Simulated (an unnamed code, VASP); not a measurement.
## Two plane-wave programs on WS2

The input INCAR:

```
ALGO = Normal
DIPOL = 0.5 0.5 0.376
EDIFF = 1E-6
ENCUT = 400
GGA = PS
GGA_COMPAT = False
IDIPOL = 3
ISIF = 2
ISMEAR = 0
IVDW = 13
LASPH = True
LCHARG = True
LDIPOL = True
LELF = True
LREAL = False
LVACPOTAV = True
LVHAR = True
LWAVE = False
NBANDS = 20
NELM = 120
NELMDL = -8
PREC = Accurate
SIGMA = 0.04
```

KPOINTS

```
k-points
0
Gamma
  12 12 1
```

File POSCAR:

```
WS2
1.0
    3.1599507219      0.0000000000      0.0000000000
   -1.5799753610      2.7365975998      0.0000000000
    0.0000000000      0.0000000000     24.5400000000
S W
2 1
Direct
    0.6666666667      0.3333333333      0.3120326337
    0.6666666667      0.3333333333      0.4390481212
    0.3333333333      0.6666666667      0.3756043436
```

Input for the unnamed code:

```yaml
crystal:
  lattice:
    - [3.1599507219, 0.0, 0.0]
    - [-1.579975361, 2.7365975998, 0.0]
    - [0.0, 0.0, 24.54]
  atoms:
    - { symbol: S, position: [0.6666666667, 0.3333333333, 0.3120326337] }
    - { symbol: W, position: [0.3333333333, 0.6666666667, 0.3756043436] }
    - { symbol: S, position: [0.6666666667, 0.3333333333, 0.4390481212] }
basis:
  ecutwfc: 420
kpoints:
  mp_grid: { grid: [12, 12, 1] }
hamiltonian:
  xc: pbesol
  dispersion: d4
scf:
  occupations: { method: gaussian, width: 0.04 }
  n_extra_bands: 7
  max_iter: 160
output:
  forces: true
  eigenvalues: true
  write_density: true
  write_potential: true
  elf: true
  volumetric_format: npy
efield:
  axis: 3
  dipole_correction: true
```

Alike in both runs: task single point; functional PBEsol; dispersion D4; k mesh 12 × 12 × 1; occupations gaussian, width 0.04 eV; no spin polarisation.

```csv
,VASP,unnamed code
version,VASP 6.6.1,unnamed code
potentials or method,"VASP PAW PBE potentials, release 64 (S, W_sv)","scalar-relativistic, plane waves, PAW"
plane-wave cutoff (eV),400,420
valence electrons in the cell,26,26
```

```csv
,VASP,unnamed code,unnamed code less VASP
gap on the k mesh at the Fermi level (eV),1.87,1.86,-0.005
least direct gap on the mesh (eV),1.87,1.86,-0.005
rms of the force components (eV/Å),0.030,0.024,-0.0054
```

VASP's potentials were made for PBE, not for PBEsol.

Neither program's run includes spin-orbit coupling.

Time and hardware:

|  | unnamed code | VASP |
| --- | --- | --- |
| wall time | 3.9 s | not given |
| run on | 2 threads | 1 core |
| processor | Intel Xeon Platinum 8488C (Sapphire Rapids) | Intel Xeon 8259CL |
| launch command | `dft run input.yaml --threads 2 --pin off --max-ram 5120MiB --backend cpu --events-out ev --progress --plain --runs-dir out` | `mpirun -np 1 vasp_std > vasp.out` |

Each run was timed once on a host shared with other jobs, which can slow it. A time includes anything else that the run computed. The unnamed code was a development build. These times show the scale of the cost.
